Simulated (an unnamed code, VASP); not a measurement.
# Ti16Si32H: VASP beside the unnamed code

```
CELL_PARAMETERS angstrom
4.80813 8.27218 0.00000
4.80813 -8.27218 0.00000
-4.80813 0.00000 -8.55598
ATOMIC_POSITIONS crystal
Ti 0.24940 0.24996 0.99999
Ti 0.37559 0.12322 0.25109
Ti 0.25015 0.25040 0.50071
Ti 0.37629 0.12525 0.75177
Ti 0.24846 0.74826 0.99873
Ti 0.37669 0.62604 0.25216
Ti 0.24626 0.74613 0.49746
Ti 0.37673 0.62713 0.75235
Ti 0.74768 0.24796 0.99720
Ti 0.87488 0.12506 0.25095
Ti 0.74822 0.24676 0.49880
Ti 0.87863 0.12842 0.75377
Ti 0.74857 0.74954 0.99929
Ti 0.87631 0.62448 0.24991
Ti 0.75042 0.74878 0.49989
Ti 0.87715 0.62569 0.75122
Si 0.41182 0.08593 0.00030
Si 0.08868 0.41576 0.00084
Si 0.03464 0.45598 0.24833
Si 0.21202 0.28798 0.25076
Si 0.41429 0.09047 0.50270
Si 0.08705 0.41385 0.50103
Si 0.03766 0.46025 0.75015
Si 0.21439 0.29069 0.75207
Si 0.41324 0.58579 0.00046
Si 0.08636 0.91317 0.99972
Si 0.03753 0.96274 0.25172
Si 0.19494 0.79179 0.24305
Si 0.41290 0.58235 0.50103
Si 0.08534 0.91322 0.50055
Si 0.03822 0.96206 0.75140
Si 0.21514 0.79140 0.75290
Si 0.91191 0.08490 0.00015
Si 0.58530 0.41308 0.99990
Si 0.53885 0.46049 0.25111
Si 0.71087 0.28851 0.25019
Si 0.91915 0.08763 0.50151
Si 0.58679 0.41326 0.50026
Si 0.53740 0.46184 0.75142
Si 0.71319 0.28835 0.74965
Si 0.90573 0.58034 0.99535
Si 0.58798 0.91375 0.99908
Si 0.53923 0.96192 0.24794
Si 0.71285 0.78829 0.25099
Si 0.91166 0.58403 0.49836
Si 0.60385 0.91967 0.50122
Si 0.53830 0.95977 0.74789
Si 0.71345 0.78926 0.75120
H 0.35934 0.79172 0.37554
```

Alike in both runs: functional PBE; k mesh 1 × 1 × 1; occupations methfessel-paxton of order 1, width 0.1 eV; no spin polarisation.

The unnamed code relaxed the structure, and its values are those at the end. VASP's run is a single point on that final structure, the one shown.

|  | VASP | unnamed code |
| --- | --- | --- |
| version | VASP 6.6.1 | unnamed code |
| potentials or method | VASP PAW PBE potentials, release 64 (Ti_sv, Si, H) | plane-wave PAW DFT |
| plane-wave cutoff (eV) | 520 | 420 |
| valence electrons in the cell | 321 | 321 |

|  | VASP | unnamed code | unnamed code less VASP |
| --- | --- | --- | --- |
| rms of the force components (eV/Å) | 0.005 | 0.004 | -0.0014 |

How long it took:

|  | VASP | unnamed code |
| --- | --- | --- |
| wall time | not given | 7.4 s |
| run on | 1 core | 8 threads |
| processor | AMD EPYC 9R45 (Zen 5) | Intel Xeon 6975P-C (Granite Rapids) |
| launch command | `mpirun -np 1 vasp_gam > vasp.out` | `dft run input.yaml --threads 8 --pin off --max-ram 19783MiB --backend cpu --events-out ev --progress --plain --runs-dir out` |

Each time is that of a single run on a host shared with other jobs, which can slow it. The unnamed code's time covers its whole relaxation, of 7 steps. The unnamed code was a development build. These times show the scale of the cost.
